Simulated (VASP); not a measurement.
# MgSe (so) (F-43m) in VASP: notebook

MgSe (so) is run at these levels: PBEsol; tasks: single point.

Program: VASP 6.6.1. These are calculated values, not measurements. Logs are shortened: lines on timing, memory, paths and dates and some standing lists are left out, and cuts for length are marked.

## (1) The cell of the first run

It takes space group F-43m (No. 216, cubic). Conventional cell: a = 5.878 Å, b = 5.878 Å, c = 5.878 Å, α = 90.00°, β = 90.00°, γ = 90.00°. Within 3.4 Å of Mg (site symmetry -43m) lie 4 Se at 2.55 Å. Se (site symmetry -43m) has 4 Mg at 2.55 Å within 3.4 Å.

## (2) Single point, PBEsol, non-collinear spin, zero start, spin-orbit coupling

INCAR reads:

```
SYSTEM = MgSe
PREC = Accurate
ENCUT = 600
EDIFF = 1E-6
ISMEAR = 0
SIGMA = 0.01
LREAL = .FALSE.
LASPH = .TRUE.
NELM = 200
ALGO = Normal
ISIF = 2
LWAVE = .FALSE.
LCHARG = .FALSE.
MAGMOM = 0 0 0 0 0 0
LORBIT = 11
LSORBIT = .TRUE.
GGA_COMPAT = .FALSE.
LORBMOM = .TRUE.
GGA = PS
NBANDS = 20
```

KPOINTS reads:

```
Automatic mesh
0
G
  6 6 6
  0 0 0
```

POSCAR reads:

```
MgSe
1.0
    0.0000000000      2.9388459886      2.9388459886
    2.9388459886      0.0000000000      2.9388459886
    2.9388459886      2.9388459886      0.0000000000
Mg Se
1 1
Direct
    0.0000000000      0.0000000000      0.0000000000
    0.2500000000      0.2500000000      0.2500000000
```

Potentials or basis: VASP PAW PBE potentials, release 64 (Mg, Se).

Started as:

```
> cat potpaw_PBE.64/Mg/POTCAR potpaw_PBE.64/Se/POTCAR > POTCAR
> mpirun -np 1 vasp_ncl > vasp.out
```

OUTCAR:

```text
SYSTEM = MgSe
   PREC = Accurate
   ENCUT = 600
   EDIFF = 1E-6
   ISMEAR = 0
   LREAL = .FALSE.
   LASPH = .TRUE.
   NELM = 200
   ISIF = 2
   LORBIT = 11
   LSORBIT = .TRUE.
   GGA = PS

 ion  position               nearest neighbor table
   1  0.000  0.000  0.000-   2 2.55   2 2.55   2 2.55   2 2.55
   2  0.250  0.250  0.250-   1 2.55   1 2.55   1 2.55   1 2.55

  LATTYP: Found a face centered cubic cell.
 ALAT       =     5.8776919772

  Lattice vectors:

 A1 = (   0.0000000000,   2.9388459886,   2.9388459886)
 A2 = (   2.9388459886,   0.0000000000,   2.9388459886)
 A3 = (   2.9388459886,   2.9388459886,   0.0000000000)

Analysis of symmetry for initial positions (statically):
=====================================================================
 Subroutine PRICEL returns:
 Original cell was already a primitive cell.

 Routine SETGRP: Setting up the symmetry group for a
 face centered cubic supercell.

 Subroutine GETGRP returns: Found 24 space group operations
 (whereof 24 operations were pure point group operations)
 out of a pool of 48 trial point group operations.

The static configuration has the point symmetry T_d .

Analysis of symmetry for dynamics (positions and initial velocities):
=====================================================================
 Subroutine PRICEL returns:
 Original cell was already a primitive cell.

 Routine SETGRP: Setting up the symmetry group for a
 face centered cubic supercell.

 Subroutine GETGRP returns: Found 24 space group operations
 (whereof 24 operations were pure point group operations)
 out of a pool of 48 trial point group operations.

The dynamic configuration has the point symmetry T_d .

Analysis of structural, dynamic, and magnetic symmetry:
=====================================================================
 Subroutine PRICEL returns:
 Original cell was already a primitive cell.

 Routine SETGRP: Setting up the symmetry group for a
 face centered cubic supercell.

 Subroutine GETGRP returns: Found 24 space group operations
 (whereof 24 operations were pure point group operations)
 out of a pool of 48 trial point group operations.

The overall configuration has the point symmetry T_d .

 Subroutine INISYM returns: Found 24 space group operations
 (whereof 24 operations are pure point group operations),
 and found     1 'primitive' translations

----------------------------------------------------------------------------------------

                                     Primitive cell

  volume of cell :      50.7645

  direct lattice vectors                    reciprocal lattice vectors
     0.000000000  2.938845989  2.938845989    -0.170134809  0.170134809  0.170134809
     2.938845989  0.000000000  2.938845989     0.170134809 -0.170134809  0.170134809
     2.938845989  2.938845989  0.000000000     0.170134809  0.170134809 -0.170134809

  length of vectors
     4.156155855  4.156155855  4.156155855     0.294682133  0.294682133  0.294682133

  position of ions in fractional coordinates (direct lattice)
     0.000000000  0.000000000  0.000000000
     0.250000000  0.250000000  0.250000000

  ion indices of the primitive-cell ions
   primitive index   ion index
                 1           1
                 2           2

----------------------------------------------------------------------------------------

 KPOINTS: Automatic mesh

Automatic generation of k-mesh.
 Grid dimensions read from file:
 generate k-points for:    6    6    6

 Generating k-lattice:

  Cartesian coordinates                     Fractional coordinates (reciprocal lattice)
    -0.028355801  0.028355801  0.028355801     0.166666667  0.000000000  0.000000000
     0.028355801 -0.028355801  0.028355801     0.000000000  0.166666667  0.000000000
     0.028355801  0.028355801 -0.028355801     0.000000000  0.000000000  0.166666667

  Length of vectors
[... 93 lines left out ...]

 number of electron       8.0000000 magnetization      -0.0000000     -0.0000000      0.0000000

 Free energy of the ion-electron system (eV)
  ---------------------------------------------------
  ext. energy  EPLUGINS =         0.00000000
  ---------------------------------------------------
  free energy    TOTEN  =        -8.01524397 eV

  energy without entropy =       -8.01524397  energy(sigma->0) =       -8.01524397

 E-fermi :   0.9892     XC(G=0):  -8.4877

 val. band max:        0.9169511367   @ k =   0.0000   0.0000   0.0000
 cond. band min:       3.4407523513   @ k =   0.0000   0.0000   0.0000
 fundamental gap:      2.5238012146
 Fermi energy:         0.9892339266

 k-point     1 :       0.0000    0.0000    0.0000
  band No.  band energies     occupation
      1     -10.9475      1.00000
      2     -10.9475      1.00000
      3       0.5312      1.00000
      4       0.5312      1.00000
      5       0.9170      1.00000
      6       0.9170      1.00000
[... 495 lines left out ...]
     19      13.8083      0.00000
     20      13.8811      0.00000

------------------------ aborting loop because EDIFF is reached ----------------------------------------

  FORCE on cell =-STRESS in cart. coord.  units (eV):
  Direction    XX          YY          ZZ          XY          YZ          ZX
  --------------------------------------------------------------------------------------
  -------------------------------------------------------------------------------------
  Total        0.4916793      0.4916793      0.4916793      0.0000000      0.0000000      0.0000000
  in kB       15.5178665     15.5178665     15.5178665      0.0000000      0.0000000      0.0000000
  external PRESSURE =      15.5178665 kB  Pullay stress =       0.0000000 kB

 VOLUME and BASIS-vectors are now :
 -----------------------------------------------------------------------------
  energy-cutoff  :      600.00
  volume of cell :       50.76
      direct lattice vectors                 reciprocal lattice vectors
     0.000000000  2.938845989  2.938845989    -0.170134809  0.170134809  0.170134809
     2.938845989  0.000000000  2.938845989     0.170134809 -0.170134809  0.170134809
     2.938845989  2.938845989  0.000000000     0.170134809  0.170134809 -0.170134809

 POSITION                                       TOTAL-FORCE (eV/Angst)
 -----------------------------------------------------------------------------------
      0.00000      0.00000      0.00000         0.000000      0.000000      0.000000
      1.46942      1.46942      1.46942        -0.000000     -0.000000     -0.000000
 -----------------------------------------------------------------------------------
    total drift:                                0.000000      0.000000      0.000000

  FREE ENERGIE OF THE ION-ELECTRON SYSTEM (eV)
  ---------------------------------------------------
  free  energy   TOTEN  =        -8.0152439738 eV

  energy  without entropy=       -8.0152439738  energy(sigma->0) =       -8.01524397

 orbital moment (x)

 # of ion     p       d       tot
 ----------------------------------------
  1         0.000  -0.000   0.000
  2         0.000   0.000   0.000
 ----------------------------------------
            0.000  -0.000   0.000

 orbital moment (y)

 # of ion     p       d       tot
 ----------------------------------------
  1         0.000   0.000   0.000
  2        -0.000  -0.000  -0.000
 ----------------------------------------
           -0.000   0.000  -0.000

 orbital moment (z)

 # of ion     p       d       tot
 ----------------------------------------
  1        -0.000  -0.000  -0.000
  2         0.000  -0.000  -0.000
 ----------------------------------------
           -0.000  -0.000  -0.000

 Spin-Orbit-Coupling matrix elements

 Ion:    1  E_soc:     -0.0001034
 l=   1
     0.0000000    -0.0000172    -0.0000172
    -0.0000172     0.0000000    -0.0000172
    -0.0000172    -0.0000172     0.0000000
 l=   2
     0.0000000    -0.0000001     0.0000000    -0.0000001    -0.0000000
    -0.0000001     0.0000000    -0.0000000    -0.0000001    -0.0000000
     0.0000000    -0.0000000     0.0000000    -0.0000000     0.0000000
    -0.0000001    -0.0000001    -0.0000000     0.0000000    -0.0000000
    -0.0000000    -0.0000000     0.0000000    -0.0000000     0.0000000
 l=   3
     0.0000000     0.0000000     0.0000000     0.0000000     0.0000000     0.0000000     0.0000000
     0.0000000     0.0000000     0.0000000     0.0000000     0.0000000     0.0000000     0.0000000
     0.0000000     0.0000000     0.0000000     0.0000000     0.0000000     0.0000000     0.0000000
     0.0000000     0.0000000     0.0000000     0.0000000     0.0000000     0.0000000     0.0000000
     0.0000000     0.0000000     0.0000000     0.0000000     0.0000000     0.0000000     0.0000000
     0.0000000     0.0000000     0.0000000     0.0000000     0.0000000     0.0000000     0.0000000
     0.0000000     0.0000000     0.0000000     0.0000000     0.0000000     0.0000000     0.0000000

 Ion:    2  E_soc:     -0.0353521
 l=   1
     0.0000000    -0.0058891    -0.0058891
    -0.0058891     0.0000000    -0.0058891
    -0.0058891    -0.0058891     0.0000000
 l=   2
     0.0000000    -0.0000013     0.0000000    -0.0000013    -0.0000016
    -0.0000013     0.0000000    -0.0000012    -0.0000013    -0.0000004
     0.0000000    -0.0000012     0.0000000    -0.0000012     0.0000000
    -0.0000013    -0.0000013    -0.0000012     0.0000000    -0.0000004
    -0.0000016    -0.0000004     0.0000000    -0.0000004     0.0000000
 l=   3
     0.0000000     0.0000000     0.0000000     0.0000000     0.0000000     0.0000000     0.0000000
     0.0000000     0.0000000     0.0000000     0.0000000     0.0000000     0.0000000     0.0000000
     0.0000000     0.0000000     0.0000000     0.0000000     0.0000000     0.0000000     0.0000000
     0.0000000     0.0000000     0.0000000     0.0000000     0.0000000     0.0000000     0.0000000
     0.0000000     0.0000000     0.0000000     0.0000000     0.0000000     0.0000000     0.0000000
     0.0000000     0.0000000     0.0000000     0.0000000     0.0000000     0.0000000     0.0000000
     0.0000000     0.0000000     0.0000000     0.0000000     0.0000000     0.0000000     0.0000000

 total charge

# of ion       s       p       d       tot
------------------------------------------
    1        0.172   0.145   0.034   0.351
    2        1.430   2.517   0.009   3.956
--------------------------------------------------
tot          1.601   2.662   0.043   4.307

 magnetization (x)

# of ion       s       p       d       tot
------------------------------------------
    1        0.000   0.000   0.000   0.000
    2       -0.000   0.000   0.000   0.000
--------------------------------------------------
tot          0.000   0.000   0.000   0.000

 magnetization (y)

# of ion       s       p       d       tot
------------------------------------------
    1       -0.000   0.000   0.000  -0.000
    2       -0.000   0.000   0.000  -0.000
--------------------------------------------------
tot         -0.000   0.000   0.000  -0.000

 magnetization (z)

# of ion       s       p       d       tot
------------------------------------------
    1        0.000  -0.000   0.000   0.000
    2        0.000   0.000  -0.000  -0.000
--------------------------------------------------
tot          0.000  -0.000  -0.000   0.000
```

It took 1.7 min on 1 thread of AMD EPYC 7R43 (Zen 3), shared host; peak memory 0.36 GiB.

Results:

```yaml
Free_energy: -8.0152 eV
Pressure: 1.6 GPa
Net_moment: 0.00 μB per cell
Valence_electrons_inside_the_program's_atomic_spheres: Mg 0.35; Se 3.96
```

Moments on the atoms (μB; x, y, z):
```
Mg  0.00 0.00 0.00
Se  0.00 0.00 0.00
```

Caveat: the PAW data sets were made with another functional, which shifts forces and pressure a little.

## (3) Single point, PBEsol, non-collinear spin, zero start, spin-orbit coupling

INCAR reads:

```
PREC = Accurate
ENCUT = 600
EDIFF = 1E-6
ISMEAR = 0
SIGMA = 0.01
LREAL = False
LASPH = True
NELM = 200
ALGO = Normal
ISIF = 2
LWAVE = False
LCHARG = True
MAGMOM = 0 0 0 0 0 0
LORBIT = 11
LSORBIT = True
GGA_COMPAT = False
LORBMOM = True
GGA = PS
LVHAR = True
NBANDS = 20
```

KPOINTS reads:

```
Automatic mesh
0
Gamma
  6 6 6
```

POSCAR is that of step 2.

Potentials or basis: VASP PAW PBE potentials, release 64 (Mg, Se).

Started as:

```
> cat potpaw_PBE.64/Mg/POTCAR potpaw_PBE.64/Se/POTCAR > POTCAR
> mpirun -np 1 vasp_ncl > vasp.out
```

Wall time 1.7 min (1 thread of AMD EPYC 7R43 (Zen 3), shared host); peak memory 0.36 GiB.

The run converged. Its results:

- Free energy: -8.0152 eV
- Pressure: 1.6 GPa
- Net moment: 0.00 μB per cell
- Valence electrons inside the program's atomic spheres: Mg 0.35; Se 3.96

Moments on the atoms (μB; x, y, z):
```
Mg  0.00 0.00 0.00
Se  0.00 0.00 0.00
```

Caveat: the PAW data sets were made with another functional, which shifts forces and pressure a little.
